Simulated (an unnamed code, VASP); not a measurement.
**K in VASP and in the unnamed code**

```xyz
1
Lattice="-2.7447 2.6195 2.6195 2.6195 -2.7447 2.6195 2.6195 2.6195 -2.7447" Properties=species:S:1:pos:R:3 pbc="T T T"
K     0.0000    0.0000    0.0000
```

Alike in both runs: task single point; functional PBEsol; k mesh 14 × 14 × 14; occupations gaussian, width 0.15 eV; no spin polarisation.

```csv
,VASP,unnamed code
version,VASP 6.6.1,unnamed code
potentials or method,"VASP PAW PBE potentials, release 64 (K_sv)","scalar-relativistic, plane waves, PAW"
plane-wave cutoff (eV),520,420
valence electrons in the cell,9,9
```

|  | VASP | unnamed code | unnamed code less VASP |
| --- | --- | --- | --- |
| gap on the k mesh at the Fermi level (eV) | none | none | - |
| pressure (GPa) | 0.0 | 0.0 | +0.01 |
| traceless stress, the component that is largest in VASP (GPa) | 0.15 | 0.15 | 0.000 |

VASP's potentials were made for PBE, not for PBEsol. A gap of «none» marks a metal or a gap that the smearing closes.

How long it took:

- unnamed code: 8 s of wall time on 1 thread of an Arm Neoverse V2, started by `dft run input.yaml --threads 1 --pin off --max-ram 2560MiB --backend cpu --events-out ev --progress --plain --runs-dir out`.

Each time is that of a single run on a shared host, so it is rough. A time includes anything else that the run computed. The unnamed code was a development build.
